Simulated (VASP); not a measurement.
Here is a VASP 6.6.1 calculation.

INCAR

```
SYSTEM = SbP
  PREC = Accurate
  ENCUT = 400
  EDIFF = 1E-6
  ISMEAR = 0
  SIGMA = 0.02
  LREAL = .False.
  LASPH = .True.
  NELM = 120
  ALGO = Normal
  ISIF = 2
  LWAVE = .False.
  LCHARG = .True.
  LDIPOL = .True.
  IDIPOL = 3
  DIPOL = 0.5 0.5 0.500
  GGA = PE
  IVDW = 12
  LELF = .True.
  LVHAR = .True.
  LVACPOTAV = .True.
  NBANDS = 12
  GGA_COMPAT = .False.
  NELMDL = -8
```

Contents of KPOINTS:

```
regular mesh
0
Gamma
  9 9 1
  0 0 0
```

The input POSCAR:

```
SbP
1.0
    3.7040000000      0.0000000000      0.0000000000
   -1.8520000000      3.2077580956      0.0000000000
    0.0000000000      0.0000000000     28.0000000000
P Sb
1 1
Direct
    0.3333333333      0.6666666667      0.5110357143
    0.6666666667      0.3333333333      0.4889642857
```

Potentials or basis: VASP PAW PBE potentials, release 64 (P, Sb).

The run is started by

```bash
$ cat potpaw_PBE.64/P/POTCAR potpaw_PBE.64/Sb/POTCAR > POTCAR
$ mpirun -np 1 vasp_std > vasp.out
```

(1) Predict the largest force.

(2) What does it give for the dispersion energy per atom?

(3) Predict the band gap on the k mesh.

## Answers

(1) 5.211 eV/Å.

(2) -0.230 eV.

(3) zero (bands 5 and 6 overlap by 1.05 eV).

Caveat: spin-orbit coupling is left out, which moves the levels of the heavy elements.

Cost: the PBE+D3(BJ) single point behind this (2 atoms in its input) took 47 s (wall time) on one MPI rank of Intel Xeon 8481C. The host was shared with other jobs.
